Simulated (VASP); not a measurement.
# Al (P-1) in VASP: settings compared

Al is run at these levels: HF, PBE+D3(BJ), PBE, PBE+D4; tasks: single point, relaxation of cell and atoms.

All numbers are computed with VASP 6.6.1; they aren't measurements. Logs are shortened: lines on timing, memory, paths and dates and some standing lists are left out, and cuts for length are marked.

## 1. The cell of the first run

The typed cell holds 1 atom: a = 2.824 Å, b = 2.645 Å, c = 2.800 Å, α = 110.77°, β = 108.30°, γ = 109.45°.

## 2. Single point, HF

Contents of POSCAR:

```
Al
1.0
   -1.5759003900      1.6569236100      1.6579838500
    1.4794763400     -1.5976414500      1.5022776300
    1.6144548200      1.6361958800     -1.5987016800
Al
1
Direct
    0.0000000000      0.0000000000      0.0000000000
```

Contents of INCAR.step1:

```
  PREC = Accurate
  ENCUT = 520
  EDIFF = 1E-5
  ISMEAR = -1
  SIGMA = 0.05
  LREAL = False
  LASPH = True
  NELM = 100
  ALGO = Normal
  ISIF = 2
  LWAVE = True
  LCHARG = False
  NBANDS = 8
  GGA = PE
```

Contents of INCAR.step2:

```
  PREC = Accurate
  ENCUT = 520
  EDIFF = 1E-6
  ISMEAR = -1
  SIGMA = 0.05
  LREAL = False
  LASPH = True
  NELM = 100
  ALGO = Normal
  ISIF = 2
  LWAVE = False
  LCHARG = False
  GGA = PE
  LHFCALC = True
  AEXX = 1.0
  ALDAC = 0.0
  AGGAC = 0.0
  PRECFOCK = Normal
  NBANDS = 8
  ISTART = 1
```

Contents of KPOINTS:

```
Automatic mesh
0
Gamma
  6 6 6
```

Potentials or basis: VASP PAW PBE potentials, release 64 (Al).

The run is started by

```
> cat potpaw_PBE.64/Al/POTCAR > POTCAR
> cp INCAR.step1 INCAR
> mpirun -np 1 vasp_std > vasp.out
> cp INCAR.step2 INCAR
> mpirun -np 1 vasp_std > vasp.out
```

OUTCAR:

```text
PREC = Accurate
   ENCUT = 520
   EDIFF = 1E-6
   ISMEAR = -1
   LREAL = False
   LASPH = True
   NELM = 100
   ISIF = 2
   GGA = PE
   LHFCALC = True
   AEXX = 1.0
   PRECFOCK = Normal
   ISTART = 1

 ion  position               nearest neighbor table
   1  0.000  0.000  0.000-

  LATTYP: Found a triclinic cell.
 ALAT       =     2.6454010133
 B/A-ratio  =     1.6944159200
 C/A-ratio  =     1.0676998823
 COS(alpha) =     0.0003266186
 COS(beta)  =     0.3329699808
 COS(gamma) =     0.8117332543

  Lattice vectors:

 A1 = (   1.4794763400,  -1.5976414500,   1.5022776300)
 A2 = (  -0.1349784800,  -3.2338373300,   3.1009793100)
 A3 = (   1.5759003900,  -1.6569236100,  -1.6579838500)

Analysis of symmetry for initial positions (statically):
=====================================================================
 Subroutine PRICEL returns:
 Original cell was already a primitive cell.

 Routine SETGRP: Setting up the symmetry group for a
 triclinic supercell.

 Subroutine GETGRP returns: Found  2 space group operations
 (whereof  2 operations were pure point group operations)
 out of a pool of  2 trial point group operations.

The static configuration has the point symmetry S_2 .

Analysis of symmetry for dynamics (positions and initial velocities):
=====================================================================
 Subroutine PRICEL returns:
 Original cell was already a primitive cell.

 Routine SETGRP: Setting up the symmetry group for a
 triclinic supercell.

 Subroutine GETGRP returns: Found  2 space group operations
 (whereof  2 operations were pure point group operations)
 out of a pool of  2 trial point group operations.

The dynamic configuration has the point symmetry S_2 .

 Subroutine INISYM returns: Found  2 space group operations
 (whereof  2 operations are pure point group operations),
 and found     1 'primitive' translations

----------------------------------------------------------------------------------------

                                     Primitive cell

  volume of cell :      16.0761

  direct lattice vectors                    reciprocal lattice vectors
    -1.575900390  1.656923610  1.657983850     0.005979769  0.297994469  0.311021997
     1.479476340 -1.597641450  1.502277630     0.333519928 -0.009787513  0.326789278
     1.614454820  1.636195880 -1.598701680     0.319605524  0.299847346  0.004126893

  length of vectors
     2.824494350  2.645401013  2.799901496     0.430779693  0.467035941  0.438261512

  position of ions in fractional coordinates (direct lattice)
     0.000000000  0.000000000  0.000000000

  ion indices of the primitive-cell ions
   primitive index   ion index
                 1           1

----------------------------------------------------------------------------------------

 KPOINTS: Automatic mesh

Automatic generation of k-mesh.
 Grid dimensions read from file:
 generate k-points for:    6    6    6

 Generating k-lattice:

  Cartesian coordinates                     Fractional coordinates (reciprocal lattice)
     0.000996628  0.049665745  0.051837000     0.166666667  0.000000000 -0.000000000
     0.055586655 -0.001631252  0.054464880     0.000000000  0.166666667 -0.000000000
     0.053267587  0.049974558  0.000687815     0.000000000 -0.000000000  0.166666667

  Length of vectors
     0.071796616  0.077839323  0.073043585

  Shift w.r.t. Gamma in fractional coordinates (k-lattice)
     0.000000000  0.000000000  0.000000000

 Subroutine IBZKPT returns following result:
 ===========================================

 Found    112 irreducible k-points:

 Following reciprocal coordinates:
            Coordinates               Weight
  0.000000  0.000000  0.000000      1.000000
  0.166667  0.000000 -0.000000      2.000000
  0.333333  0.000000  0.000000      2.000000
  0.500000 -0.000000  0.000000      1.000000
 -0.000000  0.166667  0.000000      2.000000
  0.166667  0.166667  0.000000      2.000000
[... 16 lines left out ...]
  0.333333 -0.000000  0.166667      2.000000
  0.500000  0.000000  0.166667      2.000000
 [... further k-points ...]
   k-points           NKPTS =    112   k-points in BZ     NKDIM =    216   number of bands    NBANDS=      8
   number of dos      NEDOS =    301   number of ions     NIONS =      1
   total plane-waves  NPLWV =  11520
   dimension x,y,z NGX =    24 NGY =   20 NGZ =   24
   dimension x,y,z NGXF=    48 NGYF=   40 NGZF=   48
   ions per type =               1
   NGX,Y,Z   is equivalent  to a cutoff of  14.13, 12.57, 14.25 a.u.
   NGXF,Y,Z  is equivalent  to a cutoff of  28.25, 25.14, 28.50 a.u.
 SYSTEM =  unknown system
   PREC   = accura    normal or accurate (medium, high low for compatibility)
   ISTART =      1    job   : 0-new  1-cont  2-samecut
   ICHARG =      0    charge: 1-file 2-atom 10-const
   ISPIN  =      1    spin polarized calculation?
   LNONCOLLINEAR =      F non collinear calculations
   LSORBIT =      F    spin-orbit coupling
   LASPH  =      T    aspherical Exc in radial PAW
   ENCUT  =  520.0 eV  38.22 Ry    6.18 a.u.   5.25  4.92  5.21*2*pi/ulx,y,z
   NELM   =    100;   NELMIN=  2; NELMDL=  0     # of ELM steps
   EDIFF  = 0.1E-05   stopping-criterion for ELM
   LREAL  =      F    real-space projection
   EDIFFG = 0.1E-04   stopping-criterion for IOM
   NSW    =      0    number of steps for IOM
   IBRION =     -1    ionic relax: 0-MD 1-quasi-New 2-CG
   NFREE  =      0    steps in history (QN), initial steepest desc. (CG)
   ISIF   =      2    stress and relaxation
   ISYM   =      3    0-nonsym 1-usesym 2-fastsym
   POTIM  = 0.5000    time-step for ionic-motion
   TEBEG  =    0.0;   TEEND  =   0.0 temperature during run
   PSTRESS=    0.0 pullay stress
   NELECT =       3.0000    total number of electrons
   NUPDOWN=      -1.0000    fix difference up-down
   EMIN   =  10.00;   EMAX   =-10.00  energy-range for DOS
   EFERMI =   0.00;   METHOD = LEGACY
   ISMEAR =    -1;   SIGMA  =   0.05  broadening in eV -4-tet -1-fermi 0-gaus
   EFERMI_NEDOS =   21; number of points for ismear=-14 and -15
   IALGO  =     38    algorithm
   IMIX   =      1    mixing-type and parameters
     AMIX     =   0.40;   BMIX     =  1.00
     AMIX_MAG =   1.60;   BMIX_MAG =  1.00
  volume/ion in A,a.u.               =      16.08       108.49
  Fermi-wavevector in a.u.,A,eV,Ry     =   0.935523  1.767883 11.907874  0.875204
  Thomas-Fermi vector in A             =   2.062440
   LORBIT       =      0    0 simple, 1 ext, 2 COOP (PROOUT), +10 PAW based schemes
   GGA     = PE    functional components
   LHFCALC =     T    Hartree Fock is set to
   PRECFOCK=normal    Normal, Fast or Accurate (Low or Medium for compatibility)
   ENCUT4O =  -1.0   cutoff for four orbital integrals eV
   NKREDX  =     1    reduce k-point grid by
   NKREDY  =     1    reduce k-point grid by
   NKREDZ  =     1    reduce k-point grid by
   AEXX    =    1.0000 exact exchange contribution
   HFSCREEN=    0.0000 screening length (either q_TF or 0.3 A-1)
   HFSCREENC=   0.0000 screening length for correlation (either q_TF or 0.3 A-1)
   ENCUTFOCK=  -1.0 apply spherical cutoff to Coloumb kernel
   IVDW    =     0    specifies the selected vdW correction
   LEPSILON=     F    determine dielectric tensor
   LRPA    =     F    only Hartree local field effects (RPA)
 non-spin polarized calculation
  energy-cutoff  :      520.00
  volume of cell :       16.08
 maximum number of plane-waves:       444
 NGX is ok and might be reduce to    24

 number of electron       3.0000000 magnetization

 Free energy of the ion-electron system (eV)
  ---------------------------------------------------
  ext. energy  EPLUGINS =         0.00000000
  ---------------------------------------------------
  free energy    TOTEN  =        -6.67941873 eV

  energy without entropy =       -6.67877692  energy(sigma->0) =       -6.67909783

 E-fermi :   8.6987     XC(G=0):   0.0000

 val. band max:        8.6987257767   @ k =  -0.3333   0.5000   0.1667
 cond. band min:      10.0876336029   @ k =  -0.3333   0.5000   0.3333
 fundamental gap:      1.3889078262
 Fermi energy:         8.6987257770

 k-point     1 :       0.0000    0.0000    0.0000
  band No.  band energies     occupation
      1     -10.5389      2.00000
      2      22.5704      0.00000
      3      28.4550      0.00000
      4      29.3136      0.00000
      5      29.8705      0.00000
      6      29.9871      0.00000
      7      30.6545      0.00000
      8      32.2942      0.00000

 k-point     2 :       0.1667    0.0000   -0.0000
  band No.  band energies     occupation
      1      -9.3956      2.00000
      2      20.0578      0.00000
      3      23.2222      0.00000
      4      26.5135      0.00000
      5      27.0270      0.00000
      6      29.6511      0.00000
      7      31.1852      0.00000
      8      33.0879      0.00000

 k-point     3 :       0.3333    0.0000    0.0000
  band No.  band energies     occupation
      1      -5.9361      2.00000
      2      11.2889      0.00000
      3      22.1379      0.00000
      4      24.3021      0.00000
      5      24.8669      0.00000
      6      27.7288      0.00000
      7      29.7559      0.00000
      8      35.1507      0.00000

 k-point     4 :       0.5000   -0.0000    0.0000
  band No.  band energies     occupation
      1      -0.7025      2.00000
      2       1.1153      2.00000
      3      21.7099      0.00000
      4      23.5492      0.00000
      5      24.1667      0.00000
      6      26.9966      0.00000
      7      29.3677      0.00000
      8      37.5673      0.00000

 k-point     5 :      -0.0000    0.1667    0.0000
  band No.  band energies     occupation
      1      -9.1925      2.00000
      2      21.7042      0.00000
      3      24.6671      0.00000
      4      25.4436      0.00000
      5      25.9809      0.00000
      6      27.6465      0.00000
      7      29.3593      0.00000
      8      32.3796      0.00000
[... 177 lines left out ...]
 k-point    22 :       0.1667   -0.0000    0.1667
  band No.  band energies     occupation
      1      -7.0774      2.00000
      2      16.4889      0.00000
      3      17.6673      0.00000
      4      23.5435      0.00000
      5      27.1370      0.00000
      6      30.8158      0.00000
      7      31.3951      0.00000
      8      33.6771      0.00000

 k-point    23 :       0.3333   -0.0000    0.1667
  band No.  band energies     occupation
      1      -2.4521      2.00000
      2       5.5165      2.00000
      3      15.5311      0.00000
      4      22.8653      0.00000
      5      25.8917      0.00000
      6      30.6325      0.00000
      7      32.1903      0.00000
      8      34.9386      0.00000

 k-point    24 :       0.5000    0.0000    0.1667
  band No.  band energies     occupation
      1      -2.3172      2.00000
      2       5.2668      2.00000
      3      15.5520      0.00000
      4      22.6463      0.00000
      5      25.6689      0.00000
      6      30.9828      0.00000
      7      31.5186      0.00000
      8      34.1821      0.00000

 [... further k-points ...]

------------------------ aborting loop because EDIFF is reached ----------------------------------------

  FORCE on cell =-STRESS in cart. coord.  units (eV):
  Direction    XX          YY          ZZ          XY          YZ          ZX
  --------------------------------------------------------------------------------------
  -------------------------------------------------------------------------------------
  Total        1.8382200      2.2837720      1.6452770     -0.2197152     -0.2770746      0.7390345
  in kB      183.2003468    227.6048772    163.9713007    -21.8972191    -27.6137557     73.6535199
  external PRESSURE =     191.5921749 kB  Pullay stress =       0.0000000 kB

 VOLUME and BASIS-vectors are now :
 -----------------------------------------------------------------------------
  energy-cutoff  :      520.00
  volume of cell :       16.08
      direct lattice vectors                 reciprocal lattice vectors
    -1.575900390  1.656923610  1.657983850     0.005979769  0.297994469  0.311021997
     1.479476340 -1.597641450  1.502277630     0.333519928 -0.009787513  0.326789278
     1.614454820  1.636195880 -1.598701680     0.319605524  0.299847346  0.004126893

 POSITION                                       TOTAL-FORCE (eV/Angst)
 -----------------------------------------------------------------------------------
      0.00000      0.00000      0.00000         0.000000     -0.000000      0.000000
 -----------------------------------------------------------------------------------
    total drift:                               -0.000000     -0.000000      0.000000

  FREE ENERGIE OF THE ION-ELECTRON SYSTEM (eV)
  ---------------------------------------------------
  free  energy   TOTEN  =        -6.6794187275 eV

  energy  without entropy=       -6.6787769245  energy(sigma->0) =       -6.67909783
```

It took 12 min on 1 thread of Intel Xeon Platinum 8259CL at 2.50GHz (Skylake/Cascade Lake), shared host; peak memory 0.14 GiB.

What came out:

| Item | Value |
| --- | --- |
| Free energy | -6.6794 eV |
| Pressure | 19.2 GPa |
| Band gap on the k mesh | zero (an odd number of electrons rules out a gap without spin polarisation) |

Caveat: the k points lie up to 0.47 Å⁻¹ apart, too coarse for converged energies and pressures of a metal; the PAW data sets were made with another functional, which shifts forces and pressure a little.

## 3. Single point, HF

This run uses another cell than the first one, of 18.29 Å³/atom.

Contents of POSCAR:

```
Al
1.0
   -1.6289674530      1.7561102859      1.6603303292
    1.5773194031     -1.7137299110      1.5704866704
    1.6587551377      1.7445691727     -1.6209517428
Al
1
Direct
    0.0000000000      0.0000000000      0.0000000000
```

Contents of INCAR.step1:

```
SYSTEM = Al
PREC = Accurate
ENCUT = 520
EDIFF = 1E-5
ISMEAR = -1
SIGMA = 0.05
LREAL = .FALSE.
LASPH = .TRUE.
NELM = 80
ALGO = Normal
ISIF = 2
LWAVE = .TRUE.
GGA = PE
NBANDS = 8
```

Contents of INCAR.step2:

```
SYSTEM = Al
PREC = Accurate
ENCUT = 520
EDIFF = 1E-6
ISMEAR = -1
SIGMA = 0.05
LREAL = .FALSE.
LASPH = .TRUE.
NELM = 80
ALGO = Normal
ISIF = 2
LWAVE = .FALSE.
LCHARG = .TRUE.
GGA = PE
LHFCALC = .TRUE.
AEXX = 1.0
ALDAC = 0.0
AGGAC = 0.0
PRECFOCK = Normal
LELF = .TRUE.
LVHAR = .TRUE.
ISTART = 1
NBANDS = 8
```

Contents of KPOINTS:

```
Automatic mesh
0
G
  6 6 6
  0 0 0
```

Potentials or basis: VASP PAW PBE potentials, release 64 (Al).

The run is started by

```
> cat potpaw_PBE.64/Al/POTCAR > POTCAR
> cp INCAR.step1 INCAR
> mpirun -np 1 vasp_std > vasp.out
> cp INCAR.step2 INCAR
> mpirun -np 1 vasp_std > vasp.out
```

Wall time 28 min (1 thread of Intel Xeon Platinum 8259CL at 2.50GHz (Skylake/Cascade Lake), shared host); peak memory 0.15 GiB.

It converged, with:

```
Free energy            : -6.8859 eV
Pressure               : 8.4 GPa
Band gap on the k mesh : zero (an odd number of electrons rules out a gap without spin polarisation)
```

Stress tensor (GPa, compression positive):
```
 6.72 -0.64 -2.28
-0.64 11.47 -1.51
-2.28 -1.51  7.07
```

Levels at points of the mesh, in eV from the Fermi level:
```tsv
k point	band 1	band 2	band 3	band 4
(0.00, 0.00, 0.00)	-18.42	13.22	18.52	18.79
(0.50, 0.00, 0.00)	-9.39	-7.16	12.29	13.54
(0.00, 0.50, 0.00)	-7.13	-5.47	11.28	11.55
(0.50, 0.50, 0.00)	-8.82	-6.98	12.23	13.45
(0.00, 0.00, 0.50)	-9.34	-7.15	12.26	13.45
(0.50, 0.00, 0.50)	-8.56	-6.83	11.51	12.01
(0.00, 0.50, 0.50)	-8.73	-6.95	12.17	13.33
(0.50, 0.50, 0.50)	8.89	9.31	10.78	11.02
```

Caveat: the k points lie up to 0.44 Å⁻¹ apart, too coarse for converged energies and pressures of a metal; the PAW data sets were made with another functional, which shifts forces and pressure a little.

(Part 1 of 3 ends here.)

The gap in the log of VASP goes by the Fermi energy; the results here count the filled bands.